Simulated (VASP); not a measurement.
# ZrRh3 (Pm-3m) in VASP: further runs

ZrRh3 is run at these levels: LDA; tasks: single point, relaxation of cell and atoms.

Program: VASP 6.6.1. These are calculated values, not measurements. Logs are shortened: lines on timing, memory, paths and dates and some standing lists are left out, and cuts for length are marked.

### 1 The cell of the first run

The structure is cubic, space group Pm-3m (No. 221). Conventional cell: a = 3.876 Å, b = 3.876 Å, c = 3.876 Å, α = 90.00°, β = 90.00°, γ = 90.00°. Within 3.6 Å of Zr (site symmetry m-3m) lie 12 Rh at 2.74 Å. Within 3.6 Å of Rh (site symmetry 4/mmm) lie 4 Zr at 2.74 Å and 8 Rh at 2.74 Å.

### 2 Single point, LDA

Input file INCAR:

```
PREC = Accurate
ENCUT = 520
EDIFF = 1E-7
ISMEAR = 0
SIGMA = 0.1
LREAL = False
LASPH = True
NELM = 80
ALGO = Fast
ISIF = 2
LWAVE = False
LCHARG = False
GGA = CA
NBANDS = 36
```

Input file KPOINTS:

```
Automatic mesh
0
Gamma
  12 12 12
```

Input file POSCAR:

```
ZrRh3
1.0
    3.8761487649      0.0000000000      0.0000000000
    0.0000000000      3.8761487649      0.0000000000
    0.0000000000      0.0000000000      3.8761487649
Zr Rh
1 3
Direct
    0.0000000000      0.0000000000      0.0000000000
    0.0000000000      0.5000000000      0.5000000000
    0.5000000000      0.0000000000      0.5000000000
    0.5000000000      0.5000000000      0.0000000000
```

Potentials or basis: VASP PAW LDA potentials, release 64 (Zr_sv, Rh_pv).

Run with:

```sh
$ cat potpaw_LDA.64/Zr_sv/POTCAR potpaw_LDA.64/Rh_pv/POTCAR > POTCAR
$ mpirun -np 1 vasp_std > vasp.out
```

OUTCAR:

```text
PREC = Accurate
   ENCUT = 520
   EDIFF = 1E-7
   ISMEAR = 0
   LREAL = False
   LASPH = True
   NELM = 80
   ISIF = 2
   GGA = CA

 ion  position               nearest neighbor table
   1  0.000  0.000  0.000-   2 2.74   3 2.74   4 2.74   2 2.74   3 2.74   2 2.74   4 2.74   2 2.74
                             3 2.74   4 2.74   3 2.74   4 2.74
   2  0.000  0.500  0.500-   1 2.74   3 2.74   4 2.74   1 2.74   4 2.74   1 2.74   3 2.74   1 2.74
                             3 2.74   4 2.74   4 2.74   3 2.74
   3  0.500  0.000  0.500-   1 2.74   2 2.74   4 2.74   1 2.74   4 2.74   2 2.74   4 2.74   4 2.74
                             1 2.74   2 2.74   1 2.74   2 2.74
   4  0.500  0.500  0.000-   1 2.74   2 2.74   3 2.74   2 2.74   3 2.74   1 2.74   3 2.74   3 2.74
                             1 2.74   2 2.74   2 2.74   1 2.74

  LATTYP: Found a simple cubic cell.
 ALAT       =     3.8761487649

  Lattice vectors:

 A1 = (   3.8761487649,   0.0000000000,   0.0000000000)
 A2 = (   0.0000000000,   3.8761487649,   0.0000000000)
 A3 = (   0.0000000000,   0.0000000000,   3.8761487649)

Analysis of symmetry for initial positions (statically):
=====================================================================
 Subroutine PRICEL returns:
 Original cell was already a primitive cell.

 Routine SETGRP: Setting up the symmetry group for a
 simple cubic supercell.

 Subroutine GETGRP returns: Found 48 space group operations
 (whereof 48 operations were pure point group operations)
 out of a pool of 48 trial point group operations.

The static configuration has the point symmetry O_h .

Analysis of symmetry for dynamics (positions and initial velocities):
=====================================================================
 Subroutine PRICEL returns:
 Original cell was already a primitive cell.

 Routine SETGRP: Setting up the symmetry group for a
 simple cubic supercell.

 Subroutine GETGRP returns: Found 48 space group operations
 (whereof 48 operations were pure point group operations)
 out of a pool of 48 trial point group operations.

The dynamic configuration has the point symmetry O_h .

 Subroutine INISYM returns: Found 48 space group operations
 (whereof 48 operations are pure point group operations),
 and found     1 'primitive' translations

----------------------------------------------------------------------------------------

                                     Primitive cell

  volume of cell :      58.2373

  direct lattice vectors                    reciprocal lattice vectors
     3.876148765  0.000000000  0.000000000     0.257988034  0.000000000  0.000000000
     0.000000000  3.876148765  0.000000000     0.000000000  0.257988034  0.000000000
     0.000000000  0.000000000  3.876148765     0.000000000  0.000000000  0.257988034

  length of vectors
     3.876148765  3.876148765  3.876148765     0.257988034  0.257988034  0.257988034

  position of ions in fractional coordinates (direct lattice)
     0.000000000  0.000000000  0.000000000
     0.000000000  0.500000000  0.500000000
     0.500000000  0.000000000  0.500000000
     0.500000000  0.500000000  0.000000000

  ion indices of the primitive-cell ions
   primitive index   ion index
                 1           1
                 2           2
                 3           3
                 4           4

----------------------------------------------------------------------------------------

 KPOINTS: Automatic mesh

Automatic generation of k-mesh.
 Grid dimensions read from file:
 generate k-points for:   12   12   12

 Generating k-lattice:

  Cartesian coordinates                     Fractional coordinates (reciprocal lattice)
     0.021499003  0.000000000  0.000000000     0.083333333  0.000000000  0.000000000
     0.000000000  0.021499003  0.000000000     0.000000000  0.083333333  0.000000000
     0.000000000  0.000000000  0.021499003     0.000000000  0.000000000  0.083333333

  Length of vectors
     0.021499003  0.021499003  0.021499003

  Shift w.r.t. Gamma in fractional coordinates (k-lattice)
     0.000000000  0.000000000  0.000000000

 Subroutine IBZKPT returns following result:
 ===========================================

 Found     84 irreducible k-points:

 Following reciprocal coordinates:
            Coordinates               Weight
  0.000000  0.000000  0.000000      1.000000
  0.083333  0.000000  0.000000      6.000000
  0.166667  0.000000  0.000000      6.000000
  0.250000  0.000000  0.000000      6.000000
  0.333333  0.000000  0.000000      6.000000
  0.416667  0.000000  0.000000      6.000000
[... 16 lines left out ...]
  0.333333  0.333333  0.000000     12.000000
  0.416667  0.333333  0.000000     24.000000
 [... further k-points ...]
   k-points           NKPTS =     84   k-points in BZ     NKDIM =     84   number of bands    NBANDS=     36
   number of dos      NEDOS =    301   number of ions     NIONS =      4
   total plane-waves  NPLWV =  27000
   dimension x,y,z NGX =    30 NGY =   30 NGZ =   30
   dimension x,y,z NGXF=    60 NGYF=   60 NGZF=   60
   ions per type =               1   3
   NGX,Y,Z   is equivalent  to a cutoff of  12.87, 12.87, 12.87 a.u.
   NGXF,Y,Z  is equivalent  to a cutoff of  25.73, 25.73, 25.73 a.u.
 SYSTEM =  unknown system
   PREC   = accura    normal or accurate (medium, high low for compatibility)
   ISTART =      0    job   : 0-new  1-cont  2-samecut
   ICHARG =      2    charge: 1-file 2-atom 10-const
   ISPIN  =      1    spin polarized calculation?
   LNONCOLLINEAR =      F non collinear calculations
   LSORBIT =      F    spin-orbit coupling
   LASPH  =      T    aspherical Exc in radial PAW
   ENCUT  =  520.0 eV  38.22 Ry    6.18 a.u.   7.21  7.21  7.21*2*pi/ulx,y,z
   NELM   =     80;   NELMIN=  2; NELMDL= -5     # of ELM steps
   EDIFF  = 0.1E-06   stopping-criterion for ELM
   LREAL  =      F    real-space projection
   EDIFFG = 0.1E-05   stopping-criterion for IOM
   NSW    =      0    number of steps for IOM
   IBRION =     -1    ionic relax: 0-MD 1-quasi-New 2-CG
   NFREE  =      0    steps in history (QN), initial steepest desc. (CG)
   ISIF   =      2    stress and relaxation
   ISYM   =      2    0-nonsym 1-usesym 2-fastsym
   POTIM  = 0.5000    time-step for ionic-motion
   TEBEG  =    0.0;   TEEND  =   0.0 temperature during run
   PSTRESS=    0.0 pullay stress
   NELECT =      57.0000    total number of electrons
   NUPDOWN=      -1.0000    fix difference up-down
   EMIN   =  10.00;   EMAX   =-10.00  energy-range for DOS
   EFERMI =   0.00;   METHOD = LEGACY
   ISMEAR =     0;   SIGMA  =   0.10  broadening in eV -4-tet -1-fermi 0-gaus
   EFERMI_NEDOS =   21; number of points for ismear=-14 and -15
   IALGO  =     68    algorithm
   IMIX   =      4    mixing-type and parameters
     AMIX     =   0.40;   BMIX     =  1.00
     AMIX_MAG =   1.60;   BMIX_MAG =  1.00
  volume/ion in A,a.u.               =      14.56        98.25
  Fermi-wavevector in a.u.,A,eV,Ry     =   1.625422  3.071601 35.946527  2.641995
  Thomas-Fermi vector in A             =   2.718547
   LORBIT       =      0    0 simple, 1 ext, 2 COOP (PROOUT), +10 PAW based schemes
   GGA     = CA    functional components
   LHFCALC =     F    Hartree Fock is set to
   AEXX    =    0.0000 exact exchange contribution
   IVDW    =     0    specifies the selected vdW correction
   LEPSILON=     F    determine dielectric tensor
   LRPA    =     F    only Hartree local field effects (RPA)
 non-spin polarized calculation
 RMM-DIIS sequential band-by-band and
 Gauss-broadening in eV      SIGMA  =   0.10
  energy-cutoff  :      520.00
  volume of cell :       58.24
 maximum number of plane-waves:      1596
 NGX is ok and might be reduce to    30

 number of electron      57.0000038 magnetization

 Free energy of the ion-electron system (eV)
  ---------------------------------------------------
  ext. energy  EPLUGINS =         0.00000000
  ---------------------------------------------------
  free energy    TOTEN  =       -38.19202955 eV

  energy without entropy =      -38.17459834  energy(sigma->0) =      -38.18331395

 E-fermi :  11.6855     XC(G=0): -13.8929

 val. band max:       11.6740113570   @ k =   0.3333   0.0000   0.0000
 cond. band min:      11.6931342319   @ k =   0.2500   0.0833   0.0833
 fundamental gap:      0.0191228749
 Fermi energy:        11.6854751479

 k-point     1 :       0.0000    0.0000    0.0000
  band No.  band energies     occupation
      1     -36.2958      2.00000
      2     -34.4921      2.00000
      3     -34.4921      2.00000
      4     -34.4921      2.00000
      5     -34.2547      2.00000
      6     -34.2547      2.00000
[... 28 lines left out ...]
     35      17.2912      0.00000
     36      17.2912      0.00000

 k-point     2 :       0.0833    0.0000    0.0000
  band No.  band energies     occupation
      1     -36.2983      2.00000
      2     -34.4879      2.00000
      3     -34.4879      2.00000
      4     -34.4834      2.00000
      5     -34.2559      2.00000
      6     -34.2559      2.00000
[... 28 lines left out ...]
     35      17.3566      0.00000
     36      17.5627      0.00000

 k-point     3 :       0.1667    0.0000    0.0000
  band No.  band energies     occupation
      1     -36.3048      2.00000
      2     -34.4758      2.00000
      3     -34.4758      2.00000
      4     -34.4582      2.00000
      5     -34.2598      2.00000
      6     -34.2598      2.00000
[... 28 lines left out ...]
     35      17.2311      0.00000
     36      18.2895      0.00000
[... 742 lines left out ...]
 k-point    23 :       0.3333    0.3333    0.0000
  band No.  band energies     occupation
      1     -36.3283      2.00000
      2     -34.4333      2.00000
      3     -34.3742      2.00000
      4     -34.3727      2.00000
      5     -34.3267      2.00000
      6     -34.2813      2.00000
[... 28 lines left out ...]
     35      15.9955      0.00000
     36      18.5182      0.00000

 k-point    24 :       0.4167    0.3333    0.0000
  band No.  band energies     occupation
      1     -36.3297      2.00000
      2     -34.4242      2.00000
      3     -34.3933      2.00000
      4     -34.3506      2.00000
      5     -34.3094      2.00000
      6     -34.2865      2.00000
[... 28 lines left out ...]
     35      15.6162      0.00000
     36      18.6546      0.00000

 [... further k-points ...]

------------------------ aborting loop because EDIFF is reached ----------------------------------------

  FORCE on cell =-STRESS in cart. coord.  units (eV):
  Direction    XX          YY          ZZ          XY          YZ          ZX
  --------------------------------------------------------------------------------------
  -------------------------------------------------------------------------------------
  Total        0.2702839      0.2702839      0.2702839      0.0000000      0.0000000      0.0000000
  in kB        7.4358307      7.4358307      7.4358307      0.0000000      0.0000000      0.0000000
  external PRESSURE =       7.4358307 kB  Pullay stress =       0.0000000 kB

 VOLUME and BASIS-vectors are now :
 -----------------------------------------------------------------------------
  energy-cutoff  :      520.00
  volume of cell :       58.24
      direct lattice vectors                 reciprocal lattice vectors
     3.876148765  0.000000000  0.000000000     0.257988034  0.000000000  0.000000000
     0.000000000  3.876148765  0.000000000     0.000000000  0.257988034  0.000000000
     0.000000000  0.000000000  3.876148765     0.000000000  0.000000000  0.257988034

 POSITION                                       TOTAL-FORCE (eV/Angst)
 -----------------------------------------------------------------------------------
      0.00000      0.00000      0.00000         0.000000      0.000000      0.000000
      0.00000      1.93807      1.93807         0.000000      0.000000      0.000000
      1.93807      0.00000      1.93807         0.000000      0.000000      0.000000
      1.93807      1.93807      0.00000         0.000000      0.000000      0.000000
 -----------------------------------------------------------------------------------
    total drift:                                0.000000      0.000000     -0.000000

  FREE ENERGIE OF THE ION-ELECTRON SYSTEM (eV)
  ---------------------------------------------------
  free  energy   TOTEN  =       -38.1920295498 eV

  energy  without entropy=      -38.1745983420  energy(sigma->0) =      -38.18331395
```

It took 1.8 min on 1 thread of Intel Xeon 6975P-C (Granite Rapids), shared host; peak memory 0.25 GiB.

What came out:

- Free energy: -38.1920 eV
- Pressure: 0.7 GPa
- Band gap on the k mesh: zero (an odd number of electrons rules out a gap without spin polarisation)

Levels at points of the mesh, in eV from the Fermi level:
```tsv
k point	band 24	band 25	band 26	band 27	band 28	band 29	band 30	band 31	band 32	band 33
(0.00, 0.00, 0.00)	-0.25	-0.25	0.68	1.18	1.18	1.18	3.97	3.97	3.97	4.00
(0.50, 0.00, 0.00)	-1.48	-1.17	-1.14	-1.14	-1.07	0.02	1.19	1.69	1.69	2.93
(0.50, 0.50, 0.00)	-2.69	-1.68	-1.48	-1.48	-1.41	-0.96	-0.78	2.40	2.40	3.02
(0.50, 0.50, 0.50)	-1.75	-1.75	0.76	0.76	0.76	0.83	1.87	1.87	1.87	3.46
```

(Continued in part 2 of 2.)

The gap in the log of VASP goes by the Fermi energy; the results here count the filled bands.